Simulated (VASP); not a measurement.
# MnO (Fm-3m) in VASP: single point with r2SCAN+U

Aim: the single point of MnO with r2SCAN+U.

Program: VASP 6.6.1. These are calculated values, not measurements. Logs are shortened: lines on timing, memory, paths and dates and some standing lists are left out, and cuts for length are marked.

### 1 The cell of the first run

It takes space group Fm-3m (No. 225, cubic). Conventional cell: a = 4.444 Å, b = 4.444 Å, c = 4.444 Å, α = 90.00°, β = 90.00°, γ = 90.00°. Mn (site symmetry m-3m) has 6 O at 2.22 Å within 2.9 Å. O (site symmetry m-3m) has 6 Mn at 2.22 Å within 2.9 Å.

### 2 Single point, r2SCAN+U

POSCAR reads:

```
MnO
1.0
    0.0000000000      2.2220003300      2.2220003300
    2.2220003300      0.0000000000      2.2220003300
    4.4440006600      4.4440006600      0.0000000000
Mn O
2 2
Direct
    0.0000000000      0.0000000000      0.0000000000
    0.0000000000      0.0000000000      0.5000000000
    0.5000000000      0.5000000000      0.2500000000
    0.5000000000      0.5000000000      0.7500000000
```

INCAR.step1 reads:

```
SYSTEM = MnO
ALGO     = Normal         ! electronic algorithm
EDIFF    = 1E-5           ! SCF threshold, eV
ENCUT    = 660            ! plane-wave cutoff, eV
GGA      = PE             ! functional
GGA_COMPAT= .False.      
ISMEAR   = 0              ! smearing method
LASPH    = .True.         ! aspherical terms in the spheres
LCHARG   = .False.        ! write CHGCAR
LDAU     = .True.         ! DFT+U
LDAUJ    = 0 0          
LDAUL    = 2 -1           ! shell
LDAUTYPE = 2            
LDAUU    = 1 0            ! U, eV
LMAXMIX  = 4              ! l up to which the mixer works
LREAL    = .False.        ! projectors in reciprocal space
LWAVE    = .True.         ! write WAVECAR
NBANDS   = 27             ! bands
NELM     = 200            ! most SCF steps
PREC     = Accurate       ! precision mode
SIGMA    = 0.05           ! smearing width, eV
```

INCAR.step2 reads:

```
SYSTEM = MnO
ALGO     = Normal         ! electronic algorithm
EDIFF    = 1E-6           ! SCF threshold, eV
ENCUT    = 660            ! plane-wave cutoff, eV
GGA_COMPAT= .False.      
ISIF     = 2              ! what is computed and relaxed
ISMEAR   = 0              ! smearing method
ISTART   = 1            
LASPH    = .True.         ! aspherical terms in the spheres
LCHARG   = .True.         ! write CHGCAR
LDAU     = .True.         ! DFT+U
LDAUJ    = 0 0          
LDAUL    = 2 -1           ! shell
LDAUPRINT= 1            
LDAUTYPE = 2            
LDAUU    = 1 0            ! U, eV
LELF     = .True.         ! ELF
LMAXMIX  = 4              ! l up to which the mixer works
LMIXTAU  = .True.       
LREAL    = .False.        ! projectors in reciprocal space
LVHAR    = .True.       
LWAVE    = .False.        ! write WAVECAR
METAGGA  = R2SCAN         ! meta-GGA
NBANDS   = 27             ! bands
NELM     = 200            ! most SCF steps
PREC     = Accurate       ! precision mode
SIGMA    = 0.05           ! smearing width, eV
```

KPOINTS reads:

```
k-points
0
Gamma
  7 7 7
  0 0 0
```

Potentials or basis: VASP PAW PBE potentials, release 64 (Mn_pv, O).

Started as:

```console
> cat potpaw_PBE.64/Mn_pv/POTCAR potpaw_PBE.64/O/POTCAR > POTCAR
> cp INCAR.step1 INCAR
> mpirun -np 1 vasp_std > vasp.out
> cp INCAR.step2 INCAR
> mpirun -np 1 vasp_std > vasp.out
```

OUTCAR:

```text
SYSTEM = MnO
   EDIFF = 1E-6
   ENCUT = 660
   ISIF = 2
   ISMEAR = 0
   ISTART = 1
   LASPH = .True.
   LREAL = .False.
   METAGGA = R2SCAN
   NELM = 200
   PREC = Accurate

 ion  position               nearest neighbor table
   1  0.000  0.000  0.000-   4 2.22   3 2.22   4 2.22   3 2.22   4 2.22   3 2.22   2 3.14   2 3.14
                             2 3.14   2 3.14   2 3.14   2 3.14
   2  0.000  0.000  0.500-   3 2.22   3 2.22   4 2.22   3 2.22   4 2.22   4 2.22   1 3.14   1 3.14
                             1 3.14   1 3.14   1 3.14   1 3.14
   3  0.500  0.500  0.250-   1 2.22   1 2.22   2 2.22   1 2.22   2 2.22   2 2.22
   4  0.500  0.500  0.750-   2 2.22   1 2.22   2 2.22   1 2.22   2 2.22   1 2.22

  LATTYP: Found a trigonal (rhomboedric) cell.
 ALAT       =     5.4427670168
 COS(alpha) =     0.8333333333

  Lattice vectors:

 A1 = (   4.4440006600,   2.2220003300,  -2.2220003300)
 A2 = (   2.2220003300,   2.2220003300,  -4.4440006600)
 A3 = (   2.2220003300,   4.4440006600,  -2.2220003300)

Analysis of symmetry for initial positions (statically):
=====================================================================
 Subroutine PRICEL returns following result:

  LATTYP: Found a face centered cubic cell.
 ALAT       =     4.4440006600

  Lattice vectors:

 A1 = (   0.0000000000,   2.2220003300,   2.2220003300)
 A2 = (   2.2220003300,   0.0000000000,   2.2220003300)
 A3 = (   2.2220003300,   2.2220003300,   0.0000000000)

   2 primitive cells build up your supercell.

 Routine SETGRP: Setting up the symmetry group for a
 trigonal (rhombohedral) supercell.

 Subroutine GETGRP returns: Found 12 space group operations
 (whereof 12 operations were pure point group operations)
 out of a pool of 12 trial point group operations.

The static configuration has the point symmetry D_3d.

Analysis of symmetry for dynamics (positions and initial velocities):
=====================================================================
 Subroutine PRICEL returns following result:

  LATTYP: Found a face centered cubic cell.
 ALAT       =     4.4440006600

  Lattice vectors:

 A1 = (   0.0000000000,   2.2220003300,   2.2220003300)
 A2 = (   2.2220003300,   0.0000000000,   2.2220003300)
 A3 = (   2.2220003300,   2.2220003300,   0.0000000000)

   2 primitive cells build up your supercell.

 Routine SETGRP: Setting up the symmetry group for a
 trigonal (rhombohedral) supercell.

 Subroutine GETGRP returns: Found 12 space group operations
 (whereof 12 operations were pure point group operations)
 out of a pool of 12 trial point group operations.

The dynamic configuration has the point symmetry D_3d.

 Subroutine INISYM returns: Found 12 space group operations
 (whereof 12 operations are pure point group operations),
 and found     2 'primitive' translations

----------------------------------------------------------------------------------------

                                     Primitive cell

  volume of cell :      21.9413

[... 113 lines left out ...]
 LDA+U is selected, type is set to LDAUTYPE =  2
   angular momentum for each species LDAUL =     2   -1
   U (eV)           for each species LDAUU =   1.0  0.0
   J (eV)           for each species LDAUJ =   0.0  0.0
   METAGGA = R2SCAN    functional components
   LHFCALC =     F    Hartree Fock is set to
   AEXX    =    0.0000 exact exchange contribution
   IVDW    =     0    specifies the selected vdW correction
   LEPSILON=     F    determine dielectric tensor
   LRPA    =     F    only Hartree local field effects (RPA)
 non-spin polarized calculation
 Gauss-broadening in eV      SIGMA  =   0.05
  energy-cutoff  :      660.00
  volume of cell :       43.88
 maximum number of plane-waves:      1713
   NGX = 13   NGY = 13   NGZ = 27

atom =   1  type =  1  l = 2

 onsite density matrix

spin component  1

  0.7674  0.0001  0.0000  0.0001  0.0000
  0.0001  0.7674  0.0000 -0.0001 -0.0000
  0.0000  0.0000  0.1158  0.0000 -0.0000
  0.0001 -0.0001  0.0000  0.7674  0.0000
  0.0000 -0.0000 -0.0000  0.0000  0.1158

spin component  2

  0.7674  0.0001  0.0000  0.0001  0.0000
  0.0001  0.7674  0.0000 -0.0001 -0.0000
  0.0000  0.0000  0.1158  0.0000 -0.0000
  0.0001 -0.0001  0.0000  0.7674  0.0000
  0.0000 -0.0000 -0.0000  0.0000  0.1158

 occupancies and eigenvectors

  o =  0.1158  v = -0.0000  0.0000  0.1050 -0.0000  0.9945  0.0000  0.0000  0.0000  0.0000  0.0000      0.0000  0.0000  0.0000  0.0000  0.0000  0.0000  0.0000  0.0000  0.0000  0.0000
  o =  0.1158  v =  0.0000  0.0000  0.0000  0.0000  0.0000 -0.0000  0.0000  0.1050 -0.0000  0.9945      0.0000  0.0000  0.0000  0.0000  0.0000  0.0000  0.0000  0.0000  0.0000  0.0000
  o =  0.1158  v = -0.0000 -0.0000  0.9945 -0.0000 -0.1050  0.0000  0.0000  0.0000  0.0000  0.0000      0.0000  0.0000  0.0000  0.0000  0.0000  0.0000  0.0000  0.0000  0.0000  0.0000
  o =  0.1158  v =  0.0000  0.0000  0.0000  0.0000  0.0000 -0.0000 -0.0000  0.9945 -0.0000 -0.1050      0.0000  0.0000  0.0000  0.0000  0.0000  0.0000  0.0000  0.0000  0.0000  0.0000
  o =  0.7672  v =  0.0000  0.0000  0.0000  0.0000  0.0000 -0.5774  0.5774  0.0000  0.5774 -0.0000      0.0000  0.0000  0.0000  0.0000  0.0000  0.0000  0.0000  0.0000  0.0000  0.0000
  o =  0.7672  v = -0.5774  0.5774  0.0000  0.5774 -0.0000  0.0000  0.0000  0.0000  0.0000  0.0000      0.0000  0.0000  0.0000  0.0000  0.0000  0.0000  0.0000  0.0000  0.0000  0.0000
  o =  0.7675  v =  0.0000  0.0000  0.0000  0.0000  0.0000 -0.0000  0.7071  0.0000 -0.7071 -0.0000      0.0000  0.0000  0.0000  0.0000  0.0000  0.0000  0.0000  0.0000  0.0000  0.0000
  o =  0.7675  v = -0.0000  0.7071  0.0000 -0.7071 -0.0000  0.0000  0.0000  0.0000  0.0000  0.0000      0.0000  0.0000  0.0000  0.0000  0.0000  0.0000  0.0000  0.0000  0.0000  0.0000
  o =  0.7675  v = -0.8165 -0.4082 -0.0000 -0.4082  0.0000  0.0000  0.0000  0.0000  0.0000  0.0000      0.0000  0.0000  0.0000  0.0000  0.0000  0.0000  0.0000  0.0000  0.0000  0.0000
  o =  0.7675  v =  0.0000  0.0000  0.0000  0.0000  0.0000 -0.8165 -0.4082 -0.0000 -0.4082  0.0000      0.0000  0.0000  0.0000  0.0000  0.0000  0.0000  0.0000  0.0000  0.0000  0.0000

atom =   2  type =  1  l = 2

 onsite density matrix

spin component  1

  0.7674  0.0001  0.0000  0.0001  0.0000
  0.0001  0.7674  0.0000 -0.0001 -0.0000
  0.0000  0.0000  0.1158  0.0000 -0.0000
  0.0001 -0.0001  0.0000  0.7674  0.0000
  0.0000 -0.0000 -0.0000  0.0000  0.1158

spin component  2

  0.7674  0.0001  0.0000  0.0001  0.0000
  0.0001  0.7674  0.0000 -0.0001 -0.0000
  0.0000  0.0000  0.1158  0.0000 -0.0000
  0.0001 -0.0001  0.0000  0.7674  0.0000
  0.0000 -0.0000 -0.0000  0.0000  0.1158

 occupancies and eigenvectors

  o =  0.1158  v = -0.0000 -0.0000  0.9996 -0.0000  0.0281  0.0000  0.0000  0.0000  0.0000  0.0000      0.0000  0.0000  0.0000  0.0000  0.0000  0.0000  0.0000  0.0000  0.0000  0.0000
  o =  0.1158  v =  0.0000  0.0000  0.0000  0.0000  0.0000 -0.0000 -0.0000  0.9996 -0.0000  0.0281      0.0000  0.0000  0.0000  0.0000  0.0000  0.0000  0.0000  0.0000  0.0000  0.0000
  o =  0.1158  v =  0.0000  0.0000 -0.0281 -0.0000  0.9996  0.0000  0.0000  0.0000  0.0000  0.0000      0.0000  0.0000  0.0000  0.0000  0.0000  0.0000  0.0000  0.0000  0.0000  0.0000
  o =  0.1158  v =  0.0000  0.0000  0.0000  0.0000  0.0000  0.0000  0.0000 -0.0281 -0.0000  0.9996      0.0000  0.0000  0.0000  0.0000  0.0000  0.0000  0.0000  0.0000  0.0000  0.0000
  o =  0.7672  v =  0.0000  0.0000  0.0000  0.0000  0.0000  0.5774 -0.5774  0.0000 -0.5774  0.0000      0.0000  0.0000  0.0000  0.0000  0.0000  0.0000  0.0000  0.0000  0.0000  0.0000
  o =  0.7672  v =  0.5774 -0.5774  0.0000 -0.5774  0.0000  0.0000  0.0000  0.0000  0.0000  0.0000      0.0000  0.0000  0.0000  0.0000  0.0000  0.0000  0.0000  0.0000  0.0000  0.0000
  o =  0.7675  v =  0.0000  0.0000  0.0000  0.0000  0.0000  0.7985  0.5468  0.0000  0.2518 -0.0000      0.0000  0.0000  0.0000  0.0000  0.0000  0.0000  0.0000  0.0000  0.0000  0.0000
  o =  0.7675  v =  0.7985  0.5468  0.0000  0.2518 -0.0000  0.0000  0.0000  0.0000  0.0000  0.0000      0.0000  0.0000  0.0000  0.0000  0.0000  0.0000  0.0000  0.0000  0.0000  0.0000
  o =  0.7675  v = -0.1703  0.6064 -0.0000 -0.7767 -0.0000  0.0000  0.0000  0.0000  0.0000  0.0000      0.0000  0.0000  0.0000  0.0000  0.0000  0.0000  0.0000  0.0000  0.0000  0.0000
  o =  0.7675  v =  0.0000  0.0000  0.0000  0.0000  0.0000 -0.1703  0.6064 -0.0000 -0.7767 -0.0000      0.0000  0.0000  0.0000  0.0000  0.0000  0.0000  0.0000  0.0000  0.0000  0.0000

 number of electron      37.9999995 magnetization

 Free energy of the ion-electron system (eV)
  ---------------------------------------------------
  ext. energy  EPLUGINS =         0.00000000
  ---------------------------------------------------
  free energy    TOTEN  =       -40.91611069 eV

  energy without entropy =      -40.88655959  energy(sigma->0) =      -40.90133514

 E-fermi :   6.4242     XC(G=0): -12.6569

 val. band max:        6.4223320199   @ k =  -0.4286   0.4286   0.0000
 cond. band min:       6.4263790935   @ k =   0.4286   0.1429   0.0000
 fundamental gap:      0.0040470736
 Fermi energy:         6.4241724830

 k-point     1 :       0.0000    0.0000    0.0000
  band No.  band energies     occupation
      1     -42.9151      2.00000
      2     -42.8558      2.00000
      3     -42.8527      2.00000
      4     -42.8482      2.00000
      5     -42.8475      2.00000
      6     -42.8431      2.00000
[... 709 lines left out ...]
     26      14.5137      0.00000
     27      16.5705      0.00000

 [... further k-points ...]

------------------------ aborting loop because EDIFF is reached ----------------------------------------

  FORCE on cell =-STRESS in cart. coord.  units (eV):
  Direction    XX          YY          ZZ          XY          YZ          ZX
  --------------------------------------------------------------------------------------
  -------------------------------------------------------------------------------------
  Total       -9.6994090     -9.6994090     -9.6994090     -0.0301516      0.0301516      0.0301516
  in kB     -354.1306437   -354.1306437   -354.1306437     -1.1008510      1.1008510      1.1008510
  external PRESSURE =    -354.1306437 kB  Pullay stress =       0.0000000 kB

 VOLUME and BASIS-vectors are now :
 -----------------------------------------------------------------------------
  energy-cutoff  :      660.00
  volume of cell :       43.88
      direct lattice vectors                 reciprocal lattice vectors
     0.000000000  2.222000330  2.222000330    -0.225022469  0.225022469  0.225022469
     2.222000330  0.000000000  2.222000330     0.225022469 -0.225022469  0.225022469
     4.444000660  4.444000660  0.000000000     0.112511234  0.112511234 -0.112511234

 POSITION                                       TOTAL-FORCE (eV/Angst)
 -----------------------------------------------------------------------------------
      0.00000      0.00000      0.00000         0.000000      0.000000     -0.000000
      2.22200      2.22200      0.00000        -0.000000     -0.000000     -0.000000
      2.22200      2.22200      2.22200        -0.000000      0.000000      0.000000
      4.44400      4.44400      2.22200        -0.000000     -0.000000      0.000000
 -----------------------------------------------------------------------------------
    total drift:                                0.000000      0.000000      0.000000

  FREE ENERGIE OF THE ION-ELECTRON SYSTEM (eV)
  ---------------------------------------------------
  free  energy   TOTEN  =       -40.9161106942 eV

  energy  without entropy=      -40.8865595889  energy(sigma->0) =      -40.90133514
```

Wall time 8 min (1 thread of Intel Xeon 8259CL, shared host); peak memory 0.24 GiB.

Results:

```yaml
Free_energy: -40.9161 eV
Pressure: -35.4 GPa
Band_gap_on_the_k_mesh: zero (bands 19 and 20 overlap by 0.58 eV)
```

Levels at points of the mesh, in eV from the Fermi level:
| k point | band 17 | band 18 | band 19 | band 20 | band 21 | band 22 |
| --- | --- | --- | --- | --- | --- | --- |
| (0.00, 0.00, 0.00) | -1.18 | -0.19 | -0.19 | 0.03 | 0.90 | 0.90 |

Eigenvalues of the final occupation matrices:
| site | spin | trace | eigenvalues |
| --- | --- | --- | --- |
| site 1 d | 1 | 2.53 | 0.12 0.12 0.77 0.77 0.77 |
| site 1 d | 2 | 2.53 | 0.12 0.12 0.77 0.77 0.77 |
| site 2 d | 1 | 2.53 | 0.12 0.12 0.77 0.77 0.77 |
| site 2 d | 2 | 2.53 | 0.12 0.12 0.77 0.77 0.77 |

Caveat: the cell stands under tension; the PAW data sets were made with another functional, which shifts forces and pressure a little; the run has no spin polarisation; U without spin polarisation on a metal has little footing. Spin polarisation is off, so any magnetic state and its effect on volume and gap are missing.
